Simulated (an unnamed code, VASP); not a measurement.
# Two plane-wave programs on TiAl3

Contents of INCAR:

```
SYSTEM = TiAl3
ALGO     = All            ! electronic algorithm
EDIFF    = 1E-6           ! SCF threshold, eV
ENCUT    = 550            ! plane-wave cutoff, eV
GGA      = PE             ! functional
GGA_COMPAT= .FALSE.      
ISEARCH  = 1            
ISIF     = 2              ! what is computed and relaxed
ISMEAR   = 0              ! smearing method
KPAR     = 4            
LASPH    = .TRUE.         ! aspherical terms in the spheres
LCHARG   = .TRUE.         ! write CHGCAR
LREAL    = .FALSE.        ! projectors in reciprocal space
LVHAR    = .TRUE.       
LWAVE    = .FALSE.        ! write WAVECAR
NBANDS   = 31             ! bands
NELM     = 300            ! most SCF steps
PREC     = Accurate       ! precision mode
SIGMA    = 0.2            ! smearing width, eV
```

File KPOINTS:

```
k-points
0
G
  6 6 6
  0 0 0
```

POSCAR

```
TiAl3
1.0
    0.0000000000     -3.8987584169      0.0000000000
    3.8987584169      0.0000000000      0.0000000000
   -1.9493792085      1.9493792085      8.3310402075
Ti Al
2 6
Direct
    0.1190404211      0.1190404211      0.2380808423
    0.8809595789      0.8809595789      0.7619191577
    0.5000000000      0.0000000000      0.0000000000
    0.0000000000      0.5000000000      0.0000000000
    0.7500000000      0.2500000000      0.5000000000
    0.6249201722      0.6249201722      0.2498403444
    0.2500000000      0.7500000000      0.5000000000
    0.3750798278      0.3750798278      0.7501596556
```

Input for the unnamed code:

```yaml
crystal:
  lattice:
    - [0.0, -3.8987584169, 0.0]
    - [3.8987584169, 0.0, 0.0]
    - [-1.9493792085, 1.9493792085, 8.3310402075]
  atoms:
    - { symbol: Ti, position: [0.1190404211, 0.1190404211, 0.2380808423] }
    - { symbol: Ti, position: [0.8809595789, 0.8809595789, 0.7619191577] }
    - { symbol: Al, position: [0.5, 0.0, 0.0] }
    - { symbol: Al, position: [0.0, 0.5, 0.0] }
    - { symbol: Al, position: [0.75, 0.25, 0.5] }
    - { symbol: Al, position: [0.6249201722, 0.6249201722, 0.2498403444] }
    - { symbol: Al, position: [0.25, 0.75, 0.5] }
    - { symbol: Al, position: [0.3750798278, 0.3750798278, 0.7501596556] }
basis:
  ecutwfc: 420
kpoints:
  mp_grid: { grid: [6, 6, 6] }
hamiltonian:
  xc: pbe
scf:
  occupations: { method: gaussian, width: 0.2 }
  lower_state_search: "off"
output:
  forces: true
  stress: true
  eigenvalues: true
```

Alike in both runs: task single point; functional PBE; k mesh 6 × 6 × 6; occupations gaussian, width 0.2 eV; no spin polarisation.

|  | VASP | unnamed code |
| --- | --- | --- |
| version | VASP 6.6.1 | unnamed code |
| potentials or method | VASP PAW PBE potentials, release 64 (Ti_sv, Al) | scalar-relativistic, plane waves, PAW |
| plane-wave cutoff (eV) | 550 | 420 |
| valence electrons in the cell | 42 | 42 |

|  | VASP | unnamed code | unnamed code less VASP |
| --- | --- | --- | --- |
| gap on the k mesh at the Fermi level (eV) | none | none | - |
| pressure (GPa) | 0.0 | 0.0 | +0.03 |
| traceless stress, the component that is largest in VASP (GPa) | 0.13 | 0.13 | 0.000 |
| rms of the force components (eV/Å) | 0.006 | 0.007 | +0.0015 |

Atom by atom the forces differ by 0.001 eV/Å (rms over components). A gap of «none» marks a metal or a gap that the smearing closes. The functional is the same, so the differences come from potentials, cutoffs and numerics.

Time and hardware:

- unnamed code: 6.3 s of wall time on 1 thread of an Arm Neoverse V2, started by `dft run input.yaml --threads 1 --pin off --max-ram 2560MiB --backend cpu --events-out ev --progress --plain --runs-dir out`.

Each run was timed once on a shared host, so it is rough. A run may also have computed things that aren't shown. The unnamed code was a development build. These times show the scale of the cost.
